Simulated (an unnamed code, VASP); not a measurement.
GaBSb2 in VASP and in the unnamed code

File INCAR:

```
SYSTEM = GaBSb2
  ALGO = Normal
  EDIFF = 1E-6
  ENCUT = 520
  GGA = PE
  ISIF = 2
  ISMEAR = -1
  LASPH = .TRUE.
  LCHARG = .FALSE.
  LREAL = .FALSE.
  LWAVE = .FALSE.
  NBANDS = 21
  NELM = 80
  PREC = Accurate
  SIGMA = 0.02
```

KPOINTS

```
k-points
0
G
  6 6 4
  0 0 0
```

File POSCAR:

```
GaBSb2
1.0
    4.0215371916      0.0000000000      0.0000000000
    0.0000000000      4.0215371916      0.0000000000
    0.0000000000      0.0000000000      5.8605490783
B Sb Ga
1 2 1
Direct
    0.0000000000      0.0000000000      0.0000000000
    0.0000000000      0.5000000000      0.2147629553
    0.5000000000      0.0000000000      0.7852370447
    0.5000000000      0.5000000000      0.5000000000
```

Input for the unnamed code:

```yaml
crystal:
  lattice:
    - [4.0215371916, 0.0, 0.0]
    - [0.0, 4.0215371916, 0.0]
    - [0.0, 0.0, 5.8605490783]
  atoms:
    - { symbol: B, position: [0.0, 0.0, 0.0] }
    - { symbol: Sb, position: [0.0, 0.5, 0.2147629553] }
    - { symbol: Ga, position: [0.5, 0.5, 0.5] }
    - { symbol: Sb, position: [0.5, 0.0, 0.7852370447] }
kpoints:
  mp_grid: { grid: [6, 6, 4] }
hamiltonian:
  xc: pbe
scf:
  occupations: { method: fermi_dirac, width: 0.02 }
  n_extra_bands: 5
output:
  forces: true
  stress: true
  eigenvalues: true
```

Alike in both runs: task single point; functional PBE; k mesh 6 × 6 × 4; occupations fermi-dirac, width 0.02 eV; no spin polarisation.

```csv
,VASP,unnamed code
version,VASP 6.6.1,unnamed code
potentials or method,"VASP PAW PBE potentials, release 64 (B, Sb, Ga_d)","plane waves, PAW"
plane-wave cutoff (eV),520,420
valence electrons in the cell,26,46
```

|  | VASP | unnamed code | unnamed code less VASP |
| --- | --- | --- | --- |
| pressure (GPa) | 0.2 | 0.0 | -0.15 |
| rms of the force components (eV/Å) | 0.007 | 0.000 | -0.0068 |

VASP's potentials hold 26 valence electrons a cell and the unnamed code's 46, so a difference there can come from the potentials and not from the codes.

Neither program's run includes spin-orbit coupling.

Run times:

|  | VASP | unnamed code |
| --- | --- | --- |
| wall time | not given | 3.3 s |
| run on | 1 core | 2 threads |
| processor | Intel Xeon 8259CL | Arm Neoverse V2 |
| launch command | `mpirun -np 1 vasp_std > vasp.out` | `dft run input.yaml --threads 2 --pin off --max-ram 2764MiB --backend cpu --events-out ev --progress --plain --runs-dir out` |

Each time is that of a single run on a host shared with other jobs, which can slow it. A time includes anything else that the run computed. The unnamed code was a development build.
